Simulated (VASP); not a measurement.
Here is a VASP 6.6.1 calculation.

Contents of INCAR:

```
PREC = Accurate
ENCUT = 500
EDIFF = 1E-6
ISMEAR = 0
SIGMA = 0.1
LREAL = False
LASPH = True
NELM = 200
ALGO = Normal
ISIF = 2
LWAVE = False
LCHARG = False
GGA = PE
NBANDS = 36
GGA_COMPAT = False
LMAXMIX = 6
```

Contents of KPOINTS:

```
regular mesh
0
Gamma
  4 4 2
```

POSCAR

```
ErTl3Br
1.0
    4.3091322129      0.0000000000      0.0000000000
    0.0000000000      4.3091322129      0.0000000000
    0.0000000000      0.0000000000      9.0943379711
Er Tl Br
1 3 1
Direct
    0.0000000000      0.0000000000      0.0000000000
    0.5000000000      0.5000000000      0.1665937007
    0.5000000000      0.5000000000      0.8334062993
    0.5000000000      0.5000000000      0.5000000000
    0.0000000000      0.0000000000      0.5000000000
```

Potentials or basis: VASP PAW PBE potentials, release 64 (Er_3, Tl_d, Br), 4f in core.

Run with:

```bash
$ cat potpaw_PBE.64/Er_3/POTCAR potpaw_PBE.64/Tl_d/POTCAR potpaw_PBE.64/Br/POTCAR > POTCAR
$ mpirun -np 1 vasp_std > vasp.out
```

**Question.** Estimate the largest force.

**Answer.** 0.038 eV/Å.

**Question.** What does it give for the band gap on the k mesh?

**Answer.** Zero (an odd number of electrons rules out a gap without spin polarisation).

**Question.** Predict the pressure.

**Answer.** 0.1 GPa.

Forces on the atoms (eV/Å):
```
Er   0.000  0.000  0.000
Tl   0.000  0.000  0.038
Tl   0.000  0.000 -0.038
Tl   0.000  0.000  0.000
Br   0.000  0.000  0.000
```

Caveat: the k points lie up to 0.36 Å⁻¹ apart, too coarse for converged energies and pressures of a metal; spin-orbit coupling is left out, which moves the levels of the heavy elements; the 4f electrons are frozen in the core, so they carry no moment and show no levels; the run has no spin polarisation. Spin polarisation is off, so any magnetic state and its effect on volume and gap are missing.

The PBE single point behind this (5 atoms in its input) took 60 s of wall time on one MPI rank of Intel Xeon Platinum 8259CL (Skylake/Cascade Lake). The host was shared, so the time is rough.
